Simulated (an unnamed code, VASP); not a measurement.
Al32H in VASP and in the unnamed code

```xyz
33
Lattice="8.1000 0.0000 0.0000 0.0000 8.1000 0.0000 0.0000 0.0000 8.1000" Properties=species:S:1:pos:R:3 pbc="T T T"
Al    4.0971   -0.0018   -0.0007
Al    6.0750    2.0348   -0.0001
Al    6.0750   -0.0002    2.0351
Al   -0.0468   -0.0017   -0.0007
Al    2.0249    2.0764   -0.0008
Al    4.0605    4.0505   -0.0001
Al    6.0750    6.0644    0.0000
Al    2.0249   -0.0018    2.0736
Al    4.0472    2.0225    2.0223
Al    6.0750    4.0504    2.0322
Al    4.0604   -0.0002    4.0502
Al    6.0750    2.0324    4.0502
Al    6.0750   -0.0002    6.0645
Al   -0.0106    4.0505   -0.0001
Al    2.0249    6.0303   -0.0007
Al    0.0028    2.0225    2.0223
Al    2.0250    4.0504    2.0353
Al    4.0468    6.0787    2.0220
Al   -0.0104   -0.0002    4.0502
Al    2.0250    2.0348    4.0501
Al    4.0571    4.0503    4.0501
Al    6.0750    6.0681    4.0501
Al    2.0249   -0.0017    6.0292
Al    4.0469    2.0223    6.0782
Al    6.0750    4.0503    6.0681
Al    0.0032    6.0787    2.0220
Al   -0.0070    4.0503    4.0501
Al    2.0250    6.0643    4.0503
Al    0.0031    2.0223    6.0782
Al    2.0250    4.0506    6.0643
Al    4.0470    6.0786    6.0783
Al    0.0031    6.0786    6.0783
H     2.0272    0.0560    8.1236
```

Alike in both runs: functional PBE; dispersion D3(BJ); k mesh 3 × 3 × 3; occupations fermi-dirac, width 0.05 eV; no spin polarisation.

The unnamed code relaxed the structure, and its values are those at the end. VASP's run is a single point on that final structure, the one shown.

```csv
,VASP,unnamed code
version,VASP 6.6.1,unnamed code
potentials or method,"VASP PAW PBE potentials, release 64 (Al, H)","scalar-relativistic, plane waves, PAW"
plane-wave cutoff (eV),520,420
valence electrons in the cell,97,97
```

VASP gave:

* rms of the force components (eV/Å): 0.006

**Question.** What did the unnamed code give for the same quantities?

**Answer.** rms of the force components (eV/Å): 0.003.

How long it took:

- unnamed code: 24 s of wall time on 4 threads of an AMD EPYC 9R14 (Zen 4), started by `dft run input.yaml --threads 4 --pin off --max-ram 10240MiB --backend cpu --events-out ev --progress --plain --runs-dir out`.

Each time is that of a single run on a shared host, so it is rough. The unnamed code's time covers its whole relaxation, of 3 steps. The unnamed code was a development build. These times show the scale of the cost.
